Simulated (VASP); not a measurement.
Write the native input for VASP 6.6.1 that does the following.

```
Task                   : single point
Functional             : PBEsol
Potentials or basis    : VASP PAW PBE potentials, release 64 (Sr_sv, Ti_sv, O)
Cutoff                 : 600 eV
k mesh                 : 6 × 6 × 6
Occupations            : gaussian, width 0.01 eV
Spin                   : no spin polarisation
Dipole correction      : no
Further INCAR settings : ALGO = Normal; EDIFF = 1e-06; NBANDS = 28
```

The structure of SrTiO3 lies in POSCAR:

```
SrTiO3
1.0
    3.8645686053      0.0000000000      0.0000000000
    0.0000000000      3.8645686053      0.0000000000
    0.0000000000      0.0000000000      3.8645686053
Sr Ti O
1 1 3
Direct
    0.5000000000      0.5000000000      0.5000000000
    0.0000000000      0.0000000000      0.0000000000
    0.5000000000      0.0000000000      0.0000000000
    0.0000000000      0.5000000000      0.0000000000
    0.0000000000      0.0000000000      0.5000000000
```

One way to write it, as run:

INCAR

```
SYSTEM = SrTiO3
ALGO = Normal
EDIFF = 1E-6
ENCUT = 600
GGA = PS
GGA_COMPAT = .False.
ISIF = 2
ISMEAR = 0
LASPH = .True.
LCHARG = .False.
LREAL = .False.
LWAVE = .False.
NBANDS = 28
NELM = 120
PREC = Accurate
SIGMA = 0.01
```

KPOINTS

```
k-points
0
Gamma
  6 6 6
  0 0 0
```

Potentials or basis: VASP PAW PBE potentials, release 64 (Sr_sv, Ti_sv, O).

The run is started by

```sh
$ cat potpaw_PBE.64/Sr_sv/POTCAR potpaw_PBE.64/Ti_sv/POTCAR potpaw_PBE.64/O/POTCAR > POTCAR
$ mpirun -np 1 vasp_std > vasp.out
```

Results of the run:

| Item | Value |
| --- | --- |
| Pressure | 4.5 GPa |
| Band gap on the k mesh | 1.85 eV (least direct gap 2.19 eV) |

Caveat: the cell stands under pressure; the PAW data sets were made with another functional, which shifts forces and pressure a little.

Wall time 29 s on 1 thread of Intel(R) Xeon(R) Processor (Emerald Rapids), with other jobs on the host, peak memory 0.2 GiB.
